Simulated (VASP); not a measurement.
# Cs (I4/mmm) in VASP: notebook

Cs is run at these levels: PBEsol; tasks: single point.

Everything below comes from runs of VASP 6.6.1. Logs are shortened: lines on timing, memory, paths and dates and some standing lists are left out, and cuts for length are marked.

### 1 The cell of the first run

The structure is tetragonal, space group I4/mmm (No. 139). The conventional cell has a = 6.326 Å, b = 6.326 Å, c = 5.665 Å, α = 90.00°, β = 90.00°, γ = 90.00°.

### 2 Single point, PBEsol

Input file INCAR:

```
PREC = Accurate ; ENCUT = 500
EDIFF = 1E-6 ; ISMEAR = 0
SIGMA = 0.1 ; LREAL = False
LASPH = True ; NELM = 120
ALGO = Normal ; ISIF = 2
LWAVE = False ; LCHARG = False
GGA = PS ; NBANDS = 16
GGA_COMPAT = False
```

Input file KPOINTS:

```
Automatic mesh
0
Gamma
  4 4 12
```

Input file POSCAR:

```
Cs
1.0
    8.9460088928      0.0000000000      0.0000000000
    0.0000000000      8.9460088928      0.0000000000
    0.0000000000      4.4730044464      2.8325869488
Cs
2
Direct
    0.5000000000      0.5000000000      0.0000000000
    0.0000000000      0.0000000000      0.0000000000
```

Potentials or basis: VASP PAW PBE potentials, release 64 (Cs_sv).

The run is started by

```bash
$ cat potpaw_PBE.64/Cs_sv/POTCAR > POTCAR
$ mpirun -np 1 vasp_std > vasp.out
```

OUTCAR:

```text
PREC = Accurate
   ENCUT = 500
   EDIFF = 1E-6
   ISMEAR = 0
   LREAL = False
   LASPH = True
   NELM = 120
   ISIF = 2
   GGA = PS

 ion  position               nearest neighbor table
   1  0.500  0.500  0.000-
   2  0.000  0.000  0.000-

  LATTYP: Found a base centered orthorhombic cell.
 ALAT       =     5.6651738976
 B/A-ratio  =     1.5791234399
 C/A-ratio  =     1.5791234399

  Lattice vectors:

 A1 = (   0.0000000000,  -4.4730044464,  -2.8325869488)
 A2 = (   0.0000000000,   4.4730044464,  -2.8325869488)
 A3 = (   8.9460088928,   0.0000000000,   0.0000000000)

Analysis of symmetry for initial positions (statically):
=====================================================================
 Subroutine PRICEL returns following result:

  LATTYP: Found a body centered tetragonal cell.
 ALAT       =     6.3257835527
 C/A-ratio  =     0.8955687229

  Lattice vectors:

 A1 = (   4.4730044464,   0.0000000000,  -2.8325869488)
 A2 = (  -4.4730044464,  -0.0000000000,  -2.8325869488)
 A3 = (   0.0000000000,   4.4730044464,   2.8325869488)

   2 primitive cells build up your supercell.

 Routine SETGRP: Setting up the symmetry group for a
 base centered orthorhombic supercell.

 Subroutine GETGRP returns: Found  8 space group operations
 (whereof  8 operations were pure point group operations)
 out of a pool of  8 trial point group operations.

The static configuration has the point symmetry D_2h.

Analysis of symmetry for dynamics (positions and initial velocities):
=====================================================================
 Subroutine PRICEL returns following result:

  LATTYP: Found a body centered tetragonal cell.
 ALAT       =     6.3257835527
 C/A-ratio  =     0.8955687229

  Lattice vectors:

 A1 = (   4.4730044464,   0.0000000000,  -2.8325869488)
 A2 = (  -4.4730044464,  -0.0000000000,  -2.8325869488)
 A3 = (   0.0000000000,   4.4730044464,   2.8325869488)

   2 primitive cells build up your supercell.

 Routine SETGRP: Setting up the symmetry group for a
 base centered orthorhombic supercell.

 Subroutine GETGRP returns: Found  8 space group operations
 (whereof  8 operations were pure point group operations)
 out of a pool of  8 trial point group operations.

The dynamic configuration has the point symmetry D_2h.

 Subroutine INISYM returns: Found  8 space group operations
 (whereof  8 operations are pure point group operations),
 and found     2 'primitive' translations

----------------------------------------------------------------------------------------

                                     Primitive cell

  volume of cell :     113.3475

  direct lattice vectors                    reciprocal lattice vectors
     4.473004446  0.000000000 -2.832586949     0.111781691  0.111781691 -0.176517088
    -4.473004446 -0.000000000 -2.832586949    -0.111781691  0.111781691 -0.176517088
     0.000000000  4.473004446  2.832586949    -0.000000000  0.223563382  0.000000000

  length of vectors
     5.294461030  5.294461030  5.294461030     0.236956906  0.236956906  0.223563382

  position of ions in fractional coordinates (direct lattice)
     1.000000000  1.000000000  1.000000000

  ion indices of the primitive-cell ions
   primitive index   ion index
                 1           1

----------------------------------------------------------------------------------------

 KPOINTS: Automatic mesh

Automatic generation of k-mesh.
 Grid dimensions read from file:
 generate k-points for:    4    4   12

 Generating k-lattice:

  Cartesian coordinates                     Fractional coordinates (reciprocal lattice)
     0.027945423  0.000000000  0.000000000     0.250000000  0.000000000  0.000000000
     0.000000000  0.027945423 -0.044129272     0.000000000  0.250000000  0.000000000
     0.000000000  0.000000000  0.029419515     0.000000000  0.000000000  0.083333333

  Length of vectors
     0.027945423  0.052233507  0.029419515

  Shift w.r.t. Gamma in fractional coordinates (k-lattice)
     0.000000000  0.000000000  0.000000000

 Subroutine IBZKPT returns following result:
 ===========================================

 Found     51 irreducible k-points:

 Following reciprocal coordinates:
            Coordinates               Weight
  0.000000  0.000000  0.000000      1.000000
  0.250000  0.000000  0.000000      2.000000
  0.500000  0.000000  0.000000      1.000000
  0.000000  0.250000 -0.000000      4.000000
  0.250000  0.250000 -0.000000      8.000000
  0.500000  0.250000 -0.000000      4.000000
[... 16 lines left out ...]
  0.250000  0.000000  0.166667      4.000000
  0.500000  0.000000  0.166667      2.000000
 [... further k-points ...]
   k-points           NKPTS =     51   k-points in BZ     NKDIM =     51   number of bands    NBANDS=     16
   number of dos      NEDOS =    301   number of ions     NIONS =      2
   total plane-waves  NPLWV = 196000
   dimension x,y,z NGX =    70 NGY =   70 NGZ =   40
   dimension x,y,z NGXF=   140 NGYF=  140 NGZF=   80
   ions per type =               2
   NGX,Y,Z   is equivalent  to a cutoff of  13.01, 13.01, 12.56 a.u.
   NGXF,Y,Z  is equivalent  to a cutoff of  26.02, 26.02, 25.12 a.u.
 SYSTEM =  unknown system
   PREC   = accura    normal or accurate (medium, high low for compatibility)
   ISTART =      0    job   : 0-new  1-cont  2-samecut
   ICHARG =      2    charge: 1-file 2-atom 10-const
   ISPIN  =      1    spin polarized calculation?
   LNONCOLLINEAR =      F non collinear calculations
   LSORBIT =      F    spin-orbit coupling
   LASPH  =      T    aspherical Exc in radial PAW
   ENCUT  =  500.0 eV  36.75 Ry    6.06 a.u.  16.31 16.31  9.65*2*pi/ulx,y,z
   NELM   =    120;   NELMIN=  2; NELMDL= -5     # of ELM steps
   EDIFF  = 0.1E-05   stopping-criterion for ELM
   LREAL  =      F    real-space projection
   EDIFFG = 0.1E-04   stopping-criterion for IOM
   NSW    =      0    number of steps for IOM
   IBRION =     -1    ionic relax: 0-MD 1-quasi-New 2-CG
   NFREE  =      0    steps in history (QN), initial steepest desc. (CG)
   ISIF   =      2    stress and relaxation
   ISYM   =      2    0-nonsym 1-usesym 2-fastsym
   POTIM  = 0.5000    time-step for ionic-motion
   TEBEG  =    0.0;   TEEND  =   0.0 temperature during run
   PSTRESS=    0.0 pullay stress
   NELECT =      18.0000    total number of electrons
   NUPDOWN=      -1.0000    fix difference up-down
   EMIN   =  10.00;   EMAX   =-10.00  energy-range for DOS
   EFERMI =   0.00;   METHOD = LEGACY
   ISMEAR =     0;   SIGMA  =   0.10  broadening in eV -4-tet -1-fermi 0-gaus
   EFERMI_NEDOS =   21; number of points for ismear=-14 and -15
   IALGO  =     38    algorithm
   IMIX   =      4    mixing-type and parameters
     AMIX     =   0.40;   BMIX     =  1.00
     AMIX_MAG =   1.60;   BMIX_MAG =  1.00
  volume/ion in A,a.u.               =     113.35       764.91
  Fermi-wavevector in a.u.,A,eV,Ry     =   0.703642  1.329690  6.736407  0.495112
  Thomas-Fermi vector in A             =   1.788668
   LORBIT       =      0    0 simple, 1 ext, 2 COOP (PROOUT), +10 PAW based schemes
   GGA     = PS    functional components
   LHFCALC =     F    Hartree Fock is set to
   AEXX    =    0.0000 exact exchange contribution
   IVDW    =     0    specifies the selected vdW correction
   LEPSILON=     F    determine dielectric tensor
   LRPA    =     F    only Hartree local field effects (RPA)
 non-spin polarized calculation
 Gauss-broadening in eV      SIGMA  =   0.10
  energy-cutoff  :      500.00
  volume of cell :      226.69
 maximum number of plane-waves:      5786
 NGX is ok and might be reduce to    70

 number of electron      18.0000000 magnetization

 Free energy of the ion-electron system (eV)
  ---------------------------------------------------
  ext. energy  EPLUGINS =         0.00000000
  ---------------------------------------------------
  free energy    TOTEN  =        -1.88467996 eV

  energy without entropy =       -1.87125928  energy(sigma->0) =       -1.87796962

 E-fermi :   0.4284     XC(G=0):  -5.5143

 val. band max:        0.4267009909   @ k =   0.2500   0.5000   0.2500
 cond. band min:       0.4593283958   @ k =   0.5000  -0.2500   0.3333
 fundamental gap:      0.0326274050
 Fermi energy:         0.4283517012

 k-point     1 :       0.0000    0.0000    0.0000
  band No.  band energies     occupation
      1     -23.4308      2.00000
      2     -23.4241      2.00000
      3     -10.2937      2.00000
      4     -10.1846      2.00000
      5     -10.1493      2.00000
      6     -10.1483      2.00000
[... 8 lines left out ...]
     15       3.1160      0.00000
     16       3.3117      0.00000

 k-point     2 :       0.2500    0.0000    0.0000
  band No.  band energies     occupation
      1     -23.4298      2.00000
      2     -23.4251      2.00000
      3     -10.2731      2.00000
      4     -10.1790      2.00000
      5     -10.1703      2.00000
      6     -10.1518      2.00000
[... 8 lines left out ...]
     15       3.2589      0.00000
     16       3.2874      0.00000

 k-point     3 :       0.5000    0.0000    0.0000
  band No.  band energies     occupation
      1     -23.4275      2.00000
      2     -23.4275      2.00000
      3     -10.2224      2.00000
      4     -10.2224      2.00000
      5     -10.1655      2.00000
      6     -10.1655      2.00000
[... 8 lines left out ...]
     15       3.2859      0.00000
     16       3.2859      0.00000

 k-point     4 :       0.0000    0.2500   -0.0000
  band No.  band energies     occupation
      1     -23.4276      2.00000
      2     -23.4230      2.00000
      3     -10.2654      2.00000
      4     -10.2259      2.00000
      5     -10.2087      2.00000
      6     -10.1634      2.00000
[... 8 lines left out ...]
     15       3.2912      0.00000
     16       3.5563      0.00000

 k-point     5 :       0.2500    0.2500   -0.0000
  band No.  band energies     occupation
      1     -23.4270      2.00000
      2     -23.4236      2.00000
      3     -10.2642      2.00000
      4     -10.2222      2.00000
      5     -10.2098      2.00000
      6     -10.1739      2.00000
[... 8 lines left out ...]
     15       3.5356      0.00000
     16       3.6749      0.00000

 k-point     6 :       0.5000    0.2500   -0.0000
  band No.  band energies     occupation
      1     -23.4253      2.00000
      2     -23.4253      2.00000
      3     -10.2485      2.00000
      4     -10.2485      2.00000
      5     -10.1863      2.00000
      6     -10.1863      2.00000
[... 8 lines left out ...]
     15       3.6031      0.00000
     16       3.6031      0.00000
[... 267 lines left out ...]
 k-point    21 :       0.5000   -0.2500    0.0833
  band No.  band energies     occupation
      1     -23.4238      2.00000
      2     -23.4238      2.00000
      3     -10.2771      2.00000
      4     -10.2771      2.00000
      5     -10.1948      2.00000
      6     -10.1948      2.00000
[... 8 lines left out ...]
     15       3.7289      0.00000
     16       3.7289      0.00000

 k-point    22 :       0.0000    0.0000    0.1667
  band No.  band energies     occupation
      1     -23.4268      2.00000
      2     -23.4232      2.00000
      3     -10.2528      2.00000
      4     -10.2225      2.00000
      5     -10.2056      2.00000
      6     -10.1779      2.00000
[... 8 lines left out ...]
     15       2.7818      0.00000
     16       3.0345      0.00000

 k-point    23 :       0.2500    0.0000    0.1667
  band No.  band energies     occupation
      1     -23.4263      2.00000
      2     -23.4238      2.00000
      3     -10.2618      2.00000
      4     -10.2284      2.00000
      5     -10.1992      2.00000
      6     -10.1773      2.00000
[... 8 lines left out ...]
     15       3.3015      0.00000
     16       3.4380      0.00000

 k-point    24 :       0.5000    0.0000    0.1667
  band No.  band energies     occupation
      1     -23.4250      2.00000
      2     -23.4250      2.00000
      3     -10.2553      2.00000
      4     -10.2553      2.00000
      5     -10.1759      2.00000
      6     -10.1759      2.00000
[... 8 lines left out ...]
     15       3.8465      0.00000
     16       3.8542      0.00000

 [... further k-points ...]

------------------------ aborting loop because EDIFF is reached ----------------------------------------

  FORCE on cell =-STRESS in cart. coord.  units (eV):
  Direction    XX          YY          ZZ          XY          YZ          ZX
  --------------------------------------------------------------------------------------
  -------------------------------------------------------------------------------------
  Total       -0.1554189     -0.1333771     -0.0726566      0.0000000     -0.0000000      0.0000000
  in kB       -1.0984305     -0.9426488     -0.5135042      0.0000000     -0.0000000      0.0000000
  external PRESSURE =      -0.8515278 kB  Pullay stress =       0.0000000 kB

 VOLUME and BASIS-vectors are now :
 -----------------------------------------------------------------------------
  energy-cutoff  :      500.00
  volume of cell :      226.69
      direct lattice vectors                 reciprocal lattice vectors
     8.946008893  0.000000000  0.000000000     0.111781691  0.000000000  0.000000000
     0.000000000  8.946008893  0.000000000     0.000000000  0.111781691 -0.176517088
     0.000000000  4.473004446  2.832586949     0.000000000  0.000000000  0.353034176

 POSITION                                       TOTAL-FORCE (eV/Angst)
 -----------------------------------------------------------------------------------
      4.47300      4.47300      0.00000         0.000000     -0.000000     -0.000000
      0.00000      0.00000      0.00000        -0.000000      0.000000      0.000000
 -----------------------------------------------------------------------------------
    total drift:                                0.000000      0.000000      0.000000

  FREE ENERGIE OF THE ION-ELECTRON SYSTEM (eV)
  ---------------------------------------------------
  free  energy   TOTEN  =        -1.8846799612 eV

  energy  without entropy=       -1.8712592750  energy(sigma->0) =       -1.87796962
```

Run time: 4.1 min. Hardware: 1 thread of Intel Xeon (Emerald Rapids), shared host; peak memory 0.48 GiB.

What came out:

| Property | Result |
| --- | --- |
| Free energy | -1.8847 eV |
| Pressure | -0.1 GPa |
| Band gap on the k mesh | zero (bands 9 and 10 overlap by 1.86 eV) |

Caveat: the PAW data sets were made with another functional, which shifts forces and pressure a little; spin-orbit coupling is left out, which moves the levels of the heavy elements.

### 3 Single point, PBEsol

Input file INCAR:

```
SYSTEM = Cs
PREC     = Accurate       ! precision mode
ENCUT    = 500            ! plane-wave cutoff, eV
EDIFF    = 1E-6           ! SCF threshold, eV
ISMEAR   = -1             ! smearing method
SIGMA    = 0.1            ! smearing width, eV
LREAL    = .FALSE.        ! projectors in reciprocal space
LASPH    = .TRUE.         ! aspherical terms in the spheres
NELM     = 120            ! most SCF steps
ALGO     = Normal         ! electronic algorithm
ISIF     = 2              ! what is computed and relaxed
LWAVE    = .FALSE.        ! write WAVECAR
LCHARG   = .FALSE.        ! write CHGCAR
GGA      = PS             ! functional
NBANDS   = 16             ! bands
GGA_COMPAT= .FALSE.
```

Input file KPOINTS:

```
regular mesh
0
G
  4 4 12
  0 0 0
```

POSCAR is that of step 2.

Potentials or basis: VASP PAW PBE potentials, release 64 (Cs_sv).

The run is started by

```bash
$ cat potpaw_PBE.64/Cs_sv/POTCAR > POTCAR
$ mpirun -np 1 vasp_std > vasp.out
```

OUTCAR:

```text
SYSTEM = Cs
   PREC = Accurate
   ENCUT = 500
   EDIFF = 1E-6
   ISMEAR = -1
   LREAL = .FALSE.
   LASPH = .TRUE.
   NELM = 120
   ISIF = 2
   GGA = PS

 ion  position               nearest neighbor table
   1  0.500  0.500  0.000-
   2  0.000  0.000  0.000-

  LATTYP: Found a base centered orthorhombic cell.
 ALAT       =     5.6651738976
 B/A-ratio  =     1.5791234399
 C/A-ratio  =     1.5791234399

  Lattice vectors:

 A1 = (   0.0000000000,  -4.4730044464,  -2.8325869488)
 A2 = (   0.0000000000,   4.4730044464,  -2.8325869488)
 A3 = (   8.9460088928,   0.0000000000,   0.0000000000)

Analysis of symmetry for initial positions (statically):
=====================================================================
 Subroutine PRICEL returns following result:

  LATTYP: Found a body centered tetragonal cell.
 ALAT       =     6.3257835527
 C/A-ratio  =     0.8955687229

  Lattice vectors:

 A1 = (   4.4730044464,   0.0000000000,  -2.8325869488)
 A2 = (  -4.4730044464,  -0.0000000000,  -2.8325869488)
 A3 = (   0.0000000000,   4.4730044464,   2.8325869488)
[... 178 lines left out ...]

  energy without entropy =       -1.83947271  energy(sigma->0) =       -1.87975084

 E-fermi :   0.4065     XC(G=0):  -5.5136

 val. band max:        0.3917547301   @ k =   0.2500   0.2500  -0.0000
 cond. band min:       0.4273878546   @ k =   0.2500   0.5000   0.2500
 fundamental gap:      0.0356331245
 Fermi energy:         0.4064656159

 k-point     1 :       0.0000    0.0000    0.0000
  band No.  band energies     occupation
      1     -23.4292      2.00000
      2     -23.4226      2.00000
      3     -10.2927      2.00000
      4     -10.1832      2.00000
      5     -10.1476      2.00000
      6     -10.1473      2.00000
[... 433 lines left out ...]
      3     -10.2541      2.00000
      4     -10.2541      2.00000
      5     -10.1742      2.00000
      6     -10.1742      2.00000
[... 8 lines left out ...]
     15       3.8475      0.00000
     16       3.8551      0.00000

 [... further k-points ...]

------------------------ aborting loop because EDIFF is reached ----------------------------------------

  FORCE on cell =-STRESS in cart. coord.  units (eV):
  Direction    XX          YY          ZZ          XY          YZ          ZX
  --------------------------------------------------------------------------------------
  -------------------------------------------------------------------------------------
  Total       -0.1564525     -0.1540941     -0.0555767      0.0000000      0.0000000      0.0000000
  in kB       -1.1057353     -1.0890671     -0.3927908      0.0000000      0.0000000      0.0000000
  external PRESSURE =      -0.8625311 kB  Pullay stress =       0.0000000 kB

 VOLUME and BASIS-vectors are now :
 -----------------------------------------------------------------------------
  energy-cutoff  :      500.00
  volume of cell :      226.69
      direct lattice vectors                 reciprocal lattice vectors
     8.946008893  0.000000000  0.000000000     0.111781691  0.000000000  0.000000000
     0.000000000  8.946008893  0.000000000     0.000000000  0.111781691 -0.176517088
     0.000000000  4.473004446  2.832586949     0.000000000  0.000000000  0.353034176

 POSITION                                       TOTAL-FORCE (eV/Angst)
 -----------------------------------------------------------------------------------
      4.47300      4.47300      0.00000        -0.000000      0.000000     -0.000000
      0.00000      0.00000      0.00000         0.000000     -0.000000      0.000000
 -----------------------------------------------------------------------------------
    total drift:                                0.000000      0.000000      0.000000

  FREE ENERGIE OF THE ION-ELECTRON SYSTEM (eV)
  ---------------------------------------------------
  free  energy   TOTEN  =        -1.9200289618 eV

  energy  without entropy=       -1.8394727089  energy(sigma->0) =       -1.87975084
```

stdout:

```text
POSCAR found type information on POSCAR Cs
 POSCAR found :  1 types and       2 ions
 scaLAPACK will be used
 -----------------------------------------------------------------------------
|                                                                             |
|                                                                             |
|     You enforced a specific xc type in the INCAR file but a different       |
|     I HOPE YOU KNOW WHAT YOU ARE DOING!                                     |
|                                                                             |
 -----------------------------------------------------------------------------

 LDA part: xc-table for (Slater+PW92), standard interpolation
 POSCAR, INCAR and KPOINTS ok, starting setup
 FFT: planning ... GRIDC
 FFT: planning ... GRID_SOFT
 FFT: planning ... GRID
 WAVECAR not read
 entering main loop
```

It took 4 min on 1 thread of Intel Xeon (Emerald Rapids), shared host; peak memory 0.48 GiB.

What came out:

```yaml
Free_energy: -1.9200 eV
Pressure: -0.1 GPa
Band_gap_on_the_k_mesh: zero (bands 9 and 10 overlap by 1.86 eV)
```

Caveat: the PAW data sets were made with another functional, which shifts forces and pressure a little; spin-orbit coupling is left out, which moves the levels of the heavy elements.

The gap in the log of VASP goes by the Fermi energy; the results here count the filled bands.